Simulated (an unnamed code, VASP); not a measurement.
## Two plane-wave programs on PtSeS4

The input INCAR:

```
PREC     = Accurate       # precision mode
ENCUT    = 600            # plane-wave cutoff, eV
EDIFF    = 1E-6           # SCF threshold, eV
ISMEAR   = 0              # smearing method
SIGMA    = 0.1            # smearing width, eV
LREAL    = False          # projectors in reciprocal space
LASPH    = True           # aspherical terms in the spheres
NELM     = 100            # most SCF steps
ALGO     = Normal         # electronic algorithm
ISIF     = 3              # what is computed and relaxed
LWAVE    = False          # write WAVECAR
LCHARG   = False          # write CHGCAR
GGA      = PE             # functional
IBRION   = 2              # ionic algorithm
NSW      = 90             # ionic steps
EDIFFG   = -0.04          # ionic threshold
```

Contents of KPOINTS:

```
regular mesh
0
Gamma
  6 6 2
```

Contents of POSCAR:

```
PtSeS4
1.0
    4.1830120700      0.0000000000      0.0000000000
   -2.0915060400      3.6225947200      0.0000000000
    0.0000000000      0.0000000000     10.7141134800
Pt Se S
1 1 4
Direct
    0.0000000000      0.0000000000      0.5000000000
    0.0000000000      0.0000000000      0.0000000000
    0.6666666700      0.3333333300      0.7179964200
    0.6666666700      0.3333333300      0.2017543500
    0.3333333300      0.6666666700      0.7982456500
    0.3333333300      0.6666666700      0.2820035800
```

Input for the unnamed code:

```yaml
crystal:
  lattice:
    - [4.18301207, 0.0, 0.0]
    - [-2.09150604, 3.62259472, 0.0]
    - [0.0, 0.0, 10.71411348]
  atoms:
    - { symbol: Pt, position: [0.0, 0.0, 0.5] }
    - { symbol: Se, position: [0.0, 0.0, 0.0] }
    - { symbol: S, position: [0.66666667, 0.33333333, 0.71799642] }
    - { symbol: S, position: [0.66666667, 0.33333333, 0.20175435] }
    - { symbol: S, position: [0.33333333, 0.66666667, 0.79824565] }
    - { symbol: S, position: [0.33333333, 0.66666667, 0.28200358] }
basis:
  ecutwfc: 420
kpoints:
  mp_grid: { grid: [6, 6, 2] }
hamiltonian:
  xc: pbe
scf:
  occupations: { method: gaussian, width: 0.1 }
  lower_state_search: "off"
output:
  forces: true
  stress: true
  eigenvalues: true
relax:
  adjacent_minimum: "off"
  f_tol: 0.04
  max_steps: 70
  cell: { stress_tol: 0.4 }
```

Change from the starting cell: species swapped into the SrCaSi4 type (P-3m1, No. 164).

Alike in both runs: task relaxation of cell and atoms; functional PBE; k mesh 6 × 6 × 2; occupations gaussian, width 0.1 eV; no spin polarisation.

|  | VASP | unnamed code |
| --- | --- | --- |
| version | VASP 6.6.1 | unnamed code |
| potentials or method | VASP PAW PBE potentials, release 64 (Pt, Se, S), cutoff 600 eV | scalar-relativistic, plane waves, PAW |
| valence electrons in the cell | 40 | 58 |

|  | VASP | unnamed code | unnamed code less VASP |
| --- | --- | --- | --- |
| gap on the k mesh at the Fermi level, each at its own relaxed structure (eV) | 0.89 | 0.86 | -0.029 |
| relaxed volume (Å³/atom) | 22.45 | 22.58 | +0.132 |
| relaxed cell length with the largest relative difference (Å) | 12.122 | 12.163 | +0.0402 |

VASP's potentials hold 40 valence electrons a cell and the unnamed code's 58, so a difference there can come from the potentials and not from the codes.

Spin-orbit coupling is off throughout. Noted on VASP's run: the volume moved by over 15 %.

Time and hardware:

|  | unnamed code | VASP |
| --- | --- | --- |
| wall time | 49 s | not given |
| run on | 1 thread | 1 core |
| processor | Intel Xeon Platinum 8488C (Sapphire Rapids) | Intel Xeon 8259CL |
| launch command | `dft run input.yaml --threads 1 --pin off --max-ram 2560MiB --backend cpu --events-out ev --progress --plain --runs-dir out` | `mpirun -np 1 vasp_std > vasp.out` |

Each time is that of a single run on a host shared with other jobs, which can slow it. The unnamed code's time covers its whole relaxation, of 14 steps. The unnamed code was a development build.
